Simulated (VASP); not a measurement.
Mg3CdSe4: single point with PBE

The system is Mg3CdSe4.

```
Mg Cd Se
1.0
     6.04747    0.00000    0.00000
     0.00000    6.04747    0.00000
     0.00000    0.00000    6.04747
Mg Cd Se
3 1 4
Direct
  0.00000 0.00000 0.50000
  0.00000 0.50000 0.00000
  0.50000 0.00000 0.00000
  0.50000 0.50000 0.50000
  0.75569 0.75569 0.24431
  0.75569 0.24431 0.75569
  0.24431 0.75569 0.75569
  0.24431 0.24431 0.24431
```

The cell was generated, and may not be a known phase.

* Program: VASP 6.6.1
* Task: single point
* Functional: PBE
* Potentials or basis: VASP PAW PBE potentials, release 64 (Mg, Cd, Se)
* Cutoff: 600 eV
* k mesh: 4 × 4 × 4
* Occupations: gaussian, width 0.1 eV
* Spin: no spin polarisation
* Dipole correction: no
* Further INCAR settings: ALGO = Normal; EDIFF = 1e-06; NBANDS = 31

The pressure is -0.1 GPa, the largest force is 0.036 eV/Å and the band gap on the k mesh is 1.92 eV.

Forces in eV/Å, atoms in the order of the input:
```
Mg   0.000  0.000  0.000
Mg   0.000  0.000  0.000
Mg   0.000  0.000  0.000
Cd   0.000  0.000  0.000
Se   0.021  0.021 -0.021
Se   0.021 -0.021  0.021
Se  -0.021  0.021  0.021
Se  -0.021 -0.021 -0.021
```

Levels at points of the mesh, in eV from the valence-band top:
```
           k point  band 17  band 18  band 19  band 20  band 21  band 22  band 23  band 24  band 25  band 26
(0.00, 0.00, 0.00)    -1.22    -1.22     0.00     0.00     0.00     1.92     3.44     3.44     3.44     3.90
(0.50, 0.00, 0.00)    -1.52    -0.80    -0.80    -0.56    -0.56     4.03     4.23     4.88     5.20     5.20
(0.50, 0.50, 0.00)    -1.50    -0.65    -0.45    -0.36    -0.36     4.24     5.18     5.18     5.26     6.04
(0.50, 0.50, 0.50)    -0.51    -0.51    -0.26    -0.26    -0.26     2.84     3.94     3.94     3.94     6.62
```

It took 120 s on 1 thread of Intel Xeon 8481C (shared host), peak memory 0.37 GiB.
